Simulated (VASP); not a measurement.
# Al3BP4 (Pm-3m) in VASP: a series of runs

Al3BP4 is run at these levels: PBE; tasks: single point, relaxation of cell and atoms.

Everything below comes from runs of VASP 6.6.1. Logs are shortened: lines on timing, memory, paths and dates and some standing lists are left out, and cuts for length are marked.

## Step 1: The cell of the first run

Symmetry: Pm-3m, No. 221, cubic system. Conventional cell: a = 4.949 Å, b = 4.949 Å, c = 4.949 Å, α = 90.00°, β = 90.00°, γ = 90.00°. Al (site symmetry 4/mmm) has 2 B at 2.47 Å and 4 P at 2.47 Å within 3.3 Å. B (site symmetry m-3m) has 6 Al at 2.47 Å within 3.3 Å. P (site symmetry 4/mmm) has 4 Al at 2.47 Å and 2 P at 2.47 Å within 3.3 Å. Within 3.3 Å of P (site symmetry m-3m) lie 6 P at 2.47 Å.

The cell was generated, and may not be a known phase.

## Step 2: Single point, PBE

INCAR

```
PREC = Accurate
ENCUT = 500
EDIFF = 1E-6
ISMEAR = 0
SIGMA = 0.2
LREAL = F
LASPH = T
NELM = 120
ALGO = Normal
ISIF = 2
LWAVE = F
LCHARG = T
GGA = PE
LELF = T
LVHAR = T
NBANDS = 26
GGA_COMPAT = F
```

KPOINTS

```
Automatic mesh
0
Gamma
  3 3 3
```

POSCAR

```
Al3BP4
1.0
    4.9486556645      0.0000000000      0.0000000000
    0.0000000000      4.9486556645      0.0000000000
    0.0000000000      0.0000000000      4.9486556645
Al B P
3 1 4
Direct
    0.5000000000      0.0000000000      0.0000000000
    0.0000000000      0.5000000000      0.0000000000
    0.0000000000      0.0000000000      0.5000000000
    0.0000000000      0.0000000000      0.0000000000
    0.0000000000      0.5000000000      0.5000000000
    0.5000000000      0.0000000000      0.5000000000
    0.5000000000      0.5000000000      0.0000000000
    0.5000000000      0.5000000000      0.5000000000
```

Potentials or basis: VASP PAW PBE potentials, release 64 (Al, B, P).

Run with:

```bash
$ cat potpaw_PBE.64/Al/POTCAR potpaw_PBE.64/B/POTCAR potpaw_PBE.64/P/POTCAR > POTCAR
$ mpirun -np 1 vasp_std > vasp.out
```

OUTCAR:

```text
PREC = Accurate
   ENCUT = 500
   EDIFF = 1E-6
   ISMEAR = 0
   LREAL = F
   LASPH = T
   NELM = 120
   ISIF = 2
   GGA = PE

 ion  position               nearest neighbor table
   1  0.500  0.000  0.000-   4 2.47   6 2.47   7 2.47   6 2.47   7 2.47   4 2.47
   2  0.000  0.500  0.000-   4 2.47   5 2.47   7 2.47   5 2.47   4 2.47   7 2.47
   3  0.000  0.000  0.500-   4 2.47   5 2.47   6 2.47   4 2.47   5 2.47   6 2.47
   4  0.000  0.000  0.000-   1 2.47   2 2.47   3 2.47   3 2.47   2 2.47   1 2.47
   5  0.000  0.500  0.500-   2 2.47   3 2.47   8 2.47   2 2.47   3 2.47   8 2.47
   6  0.500  0.000  0.500-   1 2.47   3 2.47   8 2.47   1 2.47   8 2.47   3 2.47
   7  0.500  0.500  0.000-   1 2.47   2 2.47   8 2.47   8 2.47   1 2.47   2 2.47
   8  0.500  0.500  0.500-   5 2.47   6 2.47   7 2.47   7 2.47   6 2.47   5 2.47

  LATTYP: Found a simple cubic cell.
 ALAT       =     4.9486556645

  Lattice vectors:

 A1 = (   4.9486556645,   0.0000000000,   0.0000000000)
 A2 = (   0.0000000000,   4.9486556645,   0.0000000000)
 A3 = (   0.0000000000,   0.0000000000,   4.9486556645)

Analysis of symmetry for initial positions (statically):
=====================================================================
 Subroutine PRICEL returns:
 Original cell was already a primitive cell.

 Routine SETGRP: Setting up the symmetry group for a
 simple cubic supercell.

 Subroutine GETGRP returns: Found 48 space group operations
 (whereof 48 operations were pure point group operations)
 out of a pool of 48 trial point group operations.

The static configuration has the point symmetry O_h .

Analysis of symmetry for dynamics (positions and initial velocities):
=====================================================================
 Subroutine PRICEL returns:
 Original cell was already a primitive cell.

 Routine SETGRP: Setting up the symmetry group for a
 simple cubic supercell.

 Subroutine GETGRP returns: Found 48 space group operations
 (whereof 48 operations were pure point group operations)
 out of a pool of 48 trial point group operations.

The dynamic configuration has the point symmetry O_h .

 Subroutine INISYM returns: Found 48 space group operations
 (whereof 48 operations are pure point group operations),
 and found     1 'primitive' translations

----------------------------------------------------------------------------------------

                                     Primitive cell

  volume of cell :     121.1886

  direct lattice vectors                    reciprocal lattice vectors
     4.948655665  0.000000000  0.000000000     0.202075082  0.000000000  0.000000000
     0.000000000  4.948655665  0.000000000     0.000000000  0.202075082  0.000000000
     0.000000000  0.000000000  4.948655665     0.000000000  0.000000000  0.202075082

  length of vectors
     4.948655665  4.948655665  4.948655665     0.202075082  0.202075082  0.202075082

  position of ions in fractional coordinates (direct lattice)
     0.500000000  0.000000000  0.000000000
     0.000000000  0.500000000  0.000000000
     0.000000000  0.000000000  0.500000000
     0.000000000  0.000000000  0.000000000
     0.000000000  0.500000000  0.500000000
     0.500000000  0.000000000  0.500000000
     0.500000000  0.500000000  0.000000000
     0.500000000  0.500000000  0.500000000

  ion indices of the primitive-cell ions
   primitive index   ion index
                 1           1
                 2           2
                 3           3
                 4           4
                 5           5
                 6           6
                 7           7
                 8           8

----------------------------------------------------------------------------------------

 KPOINTS: Automatic mesh

Automatic generation of k-mesh.
 Grid dimensions read from file:
 generate k-points for:    3    3    3

 Generating k-lattice:

  Cartesian coordinates                     Fractional coordinates (reciprocal lattice)
     0.067358361  0.000000000  0.000000000     0.333333333  0.000000000  0.000000000
     0.000000000  0.067358361  0.000000000     0.000000000  0.333333333  0.000000000
     0.000000000  0.000000000  0.067358361     0.000000000  0.000000000  0.333333333

  Length of vectors
     0.067358361  0.067358361  0.067358361

  Shift w.r.t. Gamma in fractional coordinates (k-lattice)
     0.000000000  0.000000000  0.000000000

 Subroutine IBZKPT returns following result:
 ===========================================

 Found      4 irreducible k-points:

 Following reciprocal coordinates:
            Coordinates               Weight
  0.000000  0.000000  0.000000      1.000000
  0.333333  0.000000  0.000000      6.000000
  0.333333  0.333333  0.000000     12.000000
  0.333333  0.333333  0.333333      8.000000
   k-points           NKPTS =      4   k-points in BZ     NKDIM =      4   number of bands    NBANDS=     26
   number of dos      NEDOS =    301   number of ions     NIONS =      8
   total plane-waves  NPLWV =  46656
   dimension x,y,z NGX =    36 NGY =   36 NGZ =   36
   dimension x,y,z NGXF=    72 NGYF=   72 NGZF=   72
   ions per type =               3   1   4
   NGX,Y,Z   is equivalent  to a cutoff of  12.09, 12.09, 12.09 a.u.
   NGXF,Y,Z  is equivalent  to a cutoff of  24.19, 24.19, 24.19 a.u.
 SYSTEM =  unknown system
   PREC   = accura    normal or accurate (medium, high low for compatibility)
   ISTART =      0    job   : 0-new  1-cont  2-samecut
   ICHARG =      2    charge: 1-file 2-atom 10-const
   ISPIN  =      1    spin polarized calculation?
   LNONCOLLINEAR =      F non collinear calculations
   LSORBIT =      F    spin-orbit coupling
   LASPH  =      T    aspherical Exc in radial PAW
   ENCUT  =  500.0 eV  36.75 Ry    6.06 a.u.   9.02  9.02  9.02*2*pi/ulx,y,z
   NELM   =    120;   NELMIN=  2; NELMDL= -5     # of ELM steps
   EDIFF  = 0.1E-05   stopping-criterion for ELM
   LREAL  =      F    real-space projection
   EDIFFG = 0.1E-04   stopping-criterion for IOM
   NSW    =      0    number of steps for IOM
   IBRION =     -1    ionic relax: 0-MD 1-quasi-New 2-CG
   NFREE  =      0    steps in history (QN), initial steepest desc. (CG)
   ISIF   =      2    stress and relaxation
   ISYM   =      2    0-nonsym 1-usesym 2-fastsym
   POTIM  = 0.5000    time-step for ionic-motion
   TEBEG  =    0.0;   TEEND  =   0.0 temperature during run
   PSTRESS=    0.0 pullay stress
   NELECT =      32.0000    total number of electrons
   NUPDOWN=      -1.0000    fix difference up-down
   EMIN   =  10.00;   EMAX   =-10.00  energy-range for DOS
   EFERMI =   0.00;   METHOD = LEGACY
   ISMEAR =     0;   SIGMA  =   0.20  broadening in eV -4-tet -1-fermi 0-gaus
   EFERMI_NEDOS =   21; number of points for ismear=-14 and -15
   IALGO  =     38    algorithm
   IMIX   =      4    mixing-type and parameters
     AMIX     =   0.40;   BMIX     =  1.00
     AMIX_MAG =   1.60;   BMIX_MAG =  1.00
  volume/ion in A,a.u.               =      15.15       102.23
  Fermi-wavevector in a.u.,A,eV,Ry     =   1.050278  1.984738 15.008366  1.103084
  Thomas-Fermi vector in A             =   2.185275
   LORBIT       =      0    0 simple, 1 ext, 2 COOP (PROOUT), +10 PAW based schemes
   GGA     = PE    functional components
   LHFCALC =     F    Hartree Fock is set to
   AEXX    =    0.0000 exact exchange contribution
   IVDW    =     0    specifies the selected vdW correction
   LEPSILON=     F    determine dielectric tensor
   LRPA    =     F    only Hartree local field effects (RPA)
 non-spin polarized calculation
 Gauss-broadening in eV      SIGMA  =   0.20
  energy-cutoff  :      500.00
  volume of cell :      121.19
 maximum number of plane-waves:      3085
   NGX = 19   NGY = 19   NGZ = 19

 number of electron      32.0000004 magnetization

 Free energy of the ion-electron system (eV)
  ---------------------------------------------------
  ext. energy  EPLUGINS =         0.00000000
  ---------------------------------------------------
  free energy    TOTEN  =       -38.66891027 eV

  energy without entropy =      -38.61750181  energy(sigma->0) =      -38.64320604

 E-fermi :   8.0839     XC(G=0): -10.6106

 val. band max:        7.8078848423   @ k =   0.3333   0.3333   0.0000
 cond. band min:       8.2601661241   @ k =   0.3333   0.3333   0.3333
 fundamental gap:      0.4522812819
 Fermi energy:         8.0839347817

 k-point     1 :       0.0000    0.0000    0.0000
  band No.  band energies     occupation
      1      -6.9150      2.00000
      2      -2.5574      2.00000
      3      -2.5574      2.00000
      4      -0.9109      2.00000
      5       0.6119      2.00000
      6       0.6119      2.00000
[... 18 lines left out ...]
     25      13.8114      0.00000
     26      13.8114      0.00000

 k-point     2 :       0.3333    0.0000    0.0000
  band No.  band energies     occupation
      1      -6.4812      2.00000
      2      -3.9366      2.00000
      3      -2.4022      2.00000
      4      -0.9154      2.00000
      5       0.9981      2.00000
      6       0.9981      2.00000
[... 18 lines left out ...]
     25      13.6312      0.00000
     26      14.4194      0.00000

 k-point     3 :       0.3333    0.3333    0.0000
  band No.  band energies     occupation
      1      -6.0269      2.00000
      2      -3.7730      2.00000
      3      -3.5256      2.00000
      4      -1.2536      2.00000
      5       0.0035      2.00000
      6       1.3782      2.00000
[... 18 lines left out ...]
     25      13.4561      0.00000
     26      13.8613      0.00000

 k-point     4 :       0.3333    0.3333    0.3333
  band No.  band energies     occupation
      1      -5.5444      2.00000
      2      -3.5577      2.00000
      3      -3.5577      2.00000
      4      -2.7407      2.00000
      5       0.1090      2.00000
      6       0.9522      2.00000
[... 18 lines left out ...]
     25      13.0219      0.00000
     26      13.0219      0.00000

------------------------ aborting loop because EDIFF is reached ----------------------------------------

  FORCE on cell =-STRESS in cart. coord.  units (eV):
  Direction    XX          YY          ZZ          XY          YZ          ZX
  --------------------------------------------------------------------------------------
  -------------------------------------------------------------------------------------
  Total       -0.2904983     -0.2904983     -0.2904983     -0.0000000     -0.0000000      0.0000000
  in kB       -3.8405422     -3.8405422     -3.8405422     -0.0000000     -0.0000000      0.0000000
  external PRESSURE =      -3.8405422 kB  Pullay stress =       0.0000000 kB

 VOLUME and BASIS-vectors are now :
 -----------------------------------------------------------------------------
  energy-cutoff  :      500.00
  volume of cell :      121.19
      direct lattice vectors                 reciprocal lattice vectors
     4.948655665  0.000000000  0.000000000     0.202075082  0.000000000  0.000000000
     0.000000000  4.948655665  0.000000000     0.000000000  0.202075082  0.000000000
     0.000000000  0.000000000  4.948655665     0.000000000  0.000000000  0.202075082

 POSITION                                       TOTAL-FORCE (eV/Angst)
 -----------------------------------------------------------------------------------
      2.47433      0.00000      0.00000         0.000000      0.000000      0.000000
      0.00000      2.47433      0.00000         0.000000      0.000000      0.000000
      0.00000      0.00000      2.47433         0.000000      0.000000      0.000000
      0.00000      0.00000      0.00000         0.000000      0.000000      0.000000
      0.00000      2.47433      2.47433         0.000000      0.000000      0.000000
      2.47433      0.00000      2.47433         0.000000      0.000000      0.000000
      2.47433      2.47433      0.00000         0.000000      0.000000      0.000000
      2.47433      2.47433      2.47433         0.000000      0.000000      0.000000
 -----------------------------------------------------------------------------------
    total drift:                               -0.000000      0.000000      0.000000

  FREE ENERGIE OF THE ION-ELECTRON SYSTEM (eV)
  ---------------------------------------------------
  free  energy   TOTEN  =       -38.6689102729 eV

  energy  without entropy=      -38.6175018055  energy(sigma->0) =      -38.64320604
```

It took 25 s on 1 thread of AMD EPYC, shared host; peak memory 0.17 GiB.

Results:

| Property | Result |
| --- | --- |
| Free energy | -38.6689 eV |
| Pressure | -0.4 GPa |
| Band gap on the k mesh | zero (bands 16 and 17 overlap by 0.68 eV) |

Caveat: the k points lie up to 0.42 Å⁻¹ apart, too coarse for converged energies and pressures of a metal; semilocal functionals underestimate gaps, and a narrow one can read as zero.

## Step 3: Relaxation of cell and atoms, PBE

This run uses another cell than the first one, of 17.32 Å³/atom.

INCAR

```
ALGO     = Normal         # electronic algorithm
EDIFF    = 1E-7           # SCF threshold, eV
EDIFFG   = -0.08          # ionic threshold
ENCUT    = 500            # plane-wave cutoff, eV
GGA      = PE             # functional
GGA_COMPAT= F            
IBRION   = 2              # ionic algorithm
ISIF     = 3              # what is computed and relaxed
ISMEAR   = 0              # smearing method
LASPH    = T              # aspherical terms in the spheres
LCHARG   = F              # write CHGCAR
LREAL    = F              # projectors in reciprocal space
LWAVE    = F              # write WAVECAR
NELM     = 120            # most SCF steps
NELMIN   = 4            
NSW      = 36             # ionic steps
PREC     = Accurate       # precision mode
SIGMA    = 0.2            # smearing width, eV
```

KPOINTS

```
k-points
0
Gamma
  3 3 3
```

Changes to POSCAR since step 2:

```diff
@@ -2,5 +2,5 @@
 1.0
-    4.9486556645      0.0000000000      0.0000000000
-    0.0000000000      4.9486556645      0.0000000000
-    0.0000000000      0.0000000000      4.9486556645
+    5.1750671600      0.0000000000      0.0000000000
+    0.0000000000      5.1750671600      0.0000000000
+    0.0000000000      0.0000000000      5.1750671600
 Al B P
```

Potentials or basis: VASP PAW PBE potentials, release 64 (Al, B, P).

Run with:

```bash
$ cat potpaw_PBE.64/Al/POTCAR potpaw_PBE.64/B/POTCAR potpaw_PBE.64/P/POTCAR > POTCAR
$ mpirun -np 1 vasp_std > vasp.out
```

OUTCAR:

```text
EDIFF = 1E-7
   EDIFFG = -0.08
   ENCUT = 500
   GGA = PE
   IBRION = 2
   ISIF = 3
   ISMEAR = 0
   LASPH = T
   LREAL = F
   NELM = 120
   NELMIN = 4
   NSW = 36
   PREC = Accurate

 ion  position               nearest neighbor table
   1  0.500  0.000  0.000-   4 2.59   6 2.59   7 2.59   6 2.59   7 2.59   4 2.59
   2  0.000  0.500  0.000-   4 2.59   5 2.59   7 2.59   5 2.59   4 2.59   7 2.59
   3  0.000  0.000  0.500-   4 2.59   5 2.59   6 2.59   4 2.59   5 2.59   6 2.59
   4  0.000  0.000  0.000-   1 2.59   2 2.59   3 2.59   3 2.59   2 2.59   1 2.59
   5  0.000  0.500  0.500-   2 2.59   3 2.59   8 2.59   2 2.59   3 2.59   8 2.59
   6  0.500  0.000  0.500-   1 2.59   3 2.59   8 2.59   1 2.59   8 2.59   3 2.59
   7  0.500  0.500  0.000-   1 2.59   2 2.59   8 2.59   8 2.59   1 2.59   2 2.59
   8  0.500  0.500  0.500-   5 2.59   6 2.59   7 2.59   7 2.59   6 2.59   5 2.59

  LATTYP: Found a simple cubic cell.
 ALAT       =     5.1750671600

  Lattice vectors:

 A1 = (   5.1750671600,   0.0000000000,   0.0000000000)
 A2 = (   0.0000000000,   5.1750671600,   0.0000000000)
 A3 = (   0.0000000000,   0.0000000000,   5.1750671600)

Analysis of symmetry for initial positions (statically):
=====================================================================
 Subroutine PRICEL returns:
[... 155 lines left out ...]

 number of electron      32.0000008 magnetization

 Free energy of the ion-electron system (eV)
  ---------------------------------------------------
  ext. energy  EPLUGINS =         0.00000000
  ---------------------------------------------------
  free energy    TOTEN  =       -37.97510049 eV

  energy without entropy =      -37.93022515  energy(sigma->0) =      -37.95266282

------------------------ aborting loop because EDIFF is reached ----------------------------------------

  FORCE on cell =-STRESS in cart. coord.  units (eV):
  Direction    XX          YY          ZZ          XY          YZ          ZX
  --------------------------------------------------------------------------------------
  -------------------------------------------------------------------------------------
  Total       -9.5924926     -9.5924926     -9.5924926     -0.0000000      0.0000000     -0.0000000
  in kB     -110.8904347   -110.8904347   -110.8904347     -0.0000000      0.0000000     -0.0000000
  external PRESSURE =    -110.8904347 kB  Pullay stress =       0.0000000 kB
[... 71 lines left out ...]
--------------------------------------- Ionic step        3  -------------------------------------------

 number of electron      32.0000002 magnetization

 Free energy of the ion-electron system (eV)
  ---------------------------------------------------
  ext. energy  EPLUGINS =         0.00000000
  ---------------------------------------------------
  free energy    TOTEN  =       -38.67246349 eV

  energy without entropy =      -38.62064812  energy(sigma->0) =      -38.64655581

 E-fermi :   8.1295     XC(G=0): -10.6265

 val. band max:        7.8559911597   @ k =   0.3333   0.3333   0.0000
 cond. band min:       8.3047598463   @ k =   0.3333   0.3333   0.3333
 fundamental gap:      0.4487686866
 Fermi energy:         8.1294546718

 k-point     1 :       0.0000    0.0000    0.0000
  band No.  band energies     occupation
      1      -6.9020      2.00000
      2      -2.5230      2.00000
      3      -2.5230      2.00000
      4      -0.8751      2.00000
      5       0.6303      2.00000
      6       0.6303      2.00000
[... 120 lines left out ...]
  FREE ENERGIE OF THE ION-ELECTRON SYSTEM (eV)
  ---------------------------------------------------
  free  energy   TOTEN  =       -38.6724634930 eV

  energy  without entropy=      -38.6206481246  energy(sigma->0) =      -38.64655581

 reached required accuracy - stopping structural energy minimisation
```

Wall time 44 s (1 thread of Intel Xeon 8481C, shared host); peak memory 0.24 GiB.

Results:

```
Free energy                           : -38.6725 eV
Relaxed volume                        : 15.09 Å³/atom
Relaxed cell                          : a = 4.942 Å, b = 4.942 Å, c = 4.942 Å, α = 90.00°, β = 90.00°, γ = 90.00°
Space group after relaxing (to 0.1 Å) : Pm-3m (No. 221)
Energy gained by relaxing             : 87.2 meV/atom
Ionic steps                           : 3
Pressure after relaxing               : 0.0 GPa
Band gap on the k mesh                : zero (bands 16 and 17 overlap by 0.68 eV)
```

Step by step:
```tsv
step	energy change (eV)	largest force (eV/Å)	pressure (GPa)	volume (Å³)
1	0.0000	0.0000	-11.09	138.60
2	-0.6273	0.0000	4.81	115.91
3	-0.6974	0.0000	0.04	120.71
```

Final structure:
```yaml
crystal:
  lattice:
    - [4.94215, 0.00000, 0.00000]
    - [0.00000, 4.94215, 0.00000]
    - [0.00000, 0.00000, 4.94215]
  atoms:
    - { symbol: Al, position: [0.50000, 0.00000, 0.00000] }
    - { symbol: Al, position: [0.00000, 0.50000, 0.00000] }
    - { symbol: Al, position: [0.00000, 0.00000, 0.50000] }
    - { symbol: B, position: [0.00000, 0.00000, 0.00000] }
    - { symbol: P, position: [0.00000, 0.50000, 0.50000] }
    - { symbol: P, position: [0.50000, 0.00000, 0.50000] }
    - { symbol: P, position: [0.50000, 0.50000, 0.00000] }
    - { symbol: P, position: [0.50000, 0.50000, 0.50000] }
```

Caveat: the k points lie up to 0.42 Å⁻¹ apart in the final cell, too coarse for converged energies and pressures of a metal; semilocal functionals underestimate gaps, and a narrow one can read as zero.

(Continued in part 2 of 2.)

The gap in the log of VASP goes by the Fermi energy; the results here count the filled bands.